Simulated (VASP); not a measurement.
Input of a VASP 6.6.1 run:

POSCAR

```
TiSn2O6
1.0
    4.9642510776     -2.7492885114     -0.0086759446
    4.9642510776      2.7492885114     -0.0086759446
   -0.1279205872      0.0000000000      6.3151405484
Ti Sn O
1 2 6
Direct
    0.4427109816      0.5572890184      0.0000000000
    0.0048113649      0.4586871587      0.3266731208
    0.5413128413      0.9951886351      0.6733268792
    0.3885809695      0.8802778643      0.8970869677
    0.7003520296      0.4253594172      0.2136938505
    0.9095909981      0.6817219037      0.5896936525
    0.3182780963      0.0904090019      0.4103063475
    0.1197221357      0.6114190305      0.1029130323
    0.5746405828      0.2996479704      0.7863061495
```

INCAR.step1

```
SYSTEM = TiSn2O6
PREC = Accurate
ENCUT = 520
ISMEAR = 0
SIGMA = 0.02
LREAL = .FALSE.
LASPH = .TRUE.
NELM = 60
NBANDS = 48
GGA = PE
ALGO = Normal
EDIFF = 1E-4
LWAVE = .TRUE.
LCHARG = .FALSE.
KPAR = 4
```

Contents of INCAR.step2:

```
SYSTEM = TiSn2O6
PREC = Accurate
ENCUT = 520
EDIFF = 1E-7
ISMEAR = 0
SIGMA = 0.02
LREAL = .FALSE.
LASPH = .TRUE.
NELM = 60
ALGO = Normal
ISIF = 2
LWAVE = .FALSE.
LCHARG = .FALSE.
METAGGA = R2SCAN
LMIXTAU = .TRUE.
NBANDS = 48
ISTART = 1
KPAR = 4
```

The input KPOINTS:

```
regular mesh
0
G
  6 6 4
  0 0 0
```

Potentials or basis: VASP PAW PBE potentials, release 64 (Ti_sv, Sn_d, O).

The run is started by

```sh
$ cat potpaw_PBE.64/Ti_sv/POTCAR potpaw_PBE.64/Sn_d/POTCAR potpaw_PBE.64/O/POTCAR > POTCAR
$ cp INCAR.step1 INCAR
$ mpirun -np 4 vasp_std > vasp.out
$ cp INCAR.step2 INCAR
$ mpirun -np 4 vasp_std > vasp.out
```

What does it give for the pressure?

-2.9 GPa.

Estimate the band gap on the k mesh.

3.31 eV (least direct gap 3.36 eV).

Predict the largest force.

0.324 eV/Å.

Stress tensor (GPa, compression positive):
```
-2.86  0.00 -0.11
 0.00 -2.88  0.00
-0.11  0.00 -3.08
```

Caveat: the PAW data sets were made with another functional, which shifts forces and pressure a little; spin-orbit coupling is left out, which moves the levels of the heavy elements. A k mesh can miss the band edges.

The r2SCAN single point behind this (9 atoms in its input) took 8.5 min on 4 MPI ranks of Intel Xeon Platinum 8259CL (Skylake/Cascade Lake). The host was shared with other jobs, which can slow a run.
